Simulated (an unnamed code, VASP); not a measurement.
# One calculation of Sn32HO31, two programs

```
Sn H O
1.0
   -10.94765    0.00000    0.00000
     0.00000  -10.95118    0.00000
     0.00000    5.47559   10.22196
Sn H O
32 1 31
Direct
  0.99825 0.30580 0.86555
  0.00182 0.80611 0.86091
  0.74835 0.05413 0.86119
  0.75217 0.55885 0.86577
  0.50262 0.80753 0.86203
  0.49753 0.30735 0.86472
  0.25249 0.55818 0.86475
  0.24720 0.05541 0.86153
  0.00458 0.19574 0.13434
  0.00115 0.69170 0.13653
  0.74700 0.93693 0.13440
  0.74794 0.44321 0.13704
  0.49795 0.69166 0.13426
  0.50073 0.19574 0.13690
  0.25082 0.44423 0.13414
  0.25136 0.94238 0.13639
  0.00496 0.05259 0.36537
  0.00111 0.55623 0.36424
  0.74811 0.80587 0.36402
  0.74463 0.31440 0.36796
  0.49681 0.56184 0.36675
  0.50075 0.05649 0.36426
  0.25111 0.30888 0.36385
  0.25130 0.80691 0.36637
  0.00219 0.44258 0.63827
  0.99817 0.94281 0.63352
  0.74810 0.19483 0.63837
  0.75149 0.69015 0.63408
  0.49792 0.94346 0.63440
  0.50324 0.44399 0.63776
  0.25219 0.69179 0.63438
  0.24703 0.19464 0.63717
  0.87946 0.11638 0.24282
  0.87413 0.62280 0.25051
  0.62486 0.87383 0.24661
  0.62453 0.38026 0.25851
  0.37400 0.62621 0.24980
  0.37741 0.12623 0.25006
  0.12466 0.37317 0.24620
  0.12515 0.87651 0.25407
  0.87242 0.12388 0.74943
  0.87770 0.62393 0.74928
  0.62523 0.87095 0.74367
  0.62530 0.37886 0.75476
  0.38049 0.62555 0.74952
  0.36955 0.12570 0.74938
  0.12508 0.37634 0.75549
  0.12459 0.87320 0.74425
  0.87519 0.37579 0.75301
  0.87490 0.87191 0.74541
  0.62102 0.12556 0.75062
  0.62894 0.62587 0.75099
  0.37495 0.87584 0.75003
  0.37514 0.37460 0.74738
  0.12912 0.62462 0.74957
  0.12114 0.12444 0.74917
  0.87487 0.87661 0.25069
  0.87444 0.36863 0.25048
  0.62313 0.62537 0.24979
  0.63244 0.12624 0.25032
  0.37495 0.37730 0.24982
  0.37495 0.87581 0.25136
  0.12292 0.12532 0.25080
  0.12504 0.62560 0.25145
```

Alike in both runs: functional PBE; k mesh 1 × 1 × 1; occupations gaussian, width 0.05 eV; collinear spin.

The unnamed code relaxed the structure, and its values are those at the end. VASP's run is a single point on that final structure, the one shown.

```csv
,VASP,unnamed code
version,VASP 6.6.1,unnamed code
potentials or method,"VASP PAW PBE potentials, release 64 (Sn_d, H, O)","scalar-relativistic, plane waves, PAW"
plane-wave cutoff (eV),520,420
valence electrons in the cell,635,635
```

|  | VASP | unnamed code | unnamed code less VASP |
| --- | --- | --- | --- |
| rms of the force components (eV/Å) | 0.036 | 0.015 | -0.0211 |
| net moment per atom (μB) | 0.01 | 0.01 | 0.000 |

The unnamed code's warnings: seeded moment not kept.

Run times:

|  | unnamed code | VASP |
| --- | --- | --- |
| wall time | 73 s | not given |
| run on | 8 threads | 1 MPI rank |
| processor | Arm Neoverse V1 | AMD EPYC 7R13 (Zen 3) |
| GPUs | none | 1 NVIDIA H100 GPU |
| launch command | `dft run input.yaml --threads 8 --pin off --max-ram 16384MiB --backend cpu --events-out ev --progress --plain --runs-dir out` | `mpirun -np 1 vasp_gam > vasp.out` |

Each run was timed once on a host shared with other jobs, which can slow it. The unnamed code's time covers its whole relaxation, of 5 steps. The unnamed code was a development build.
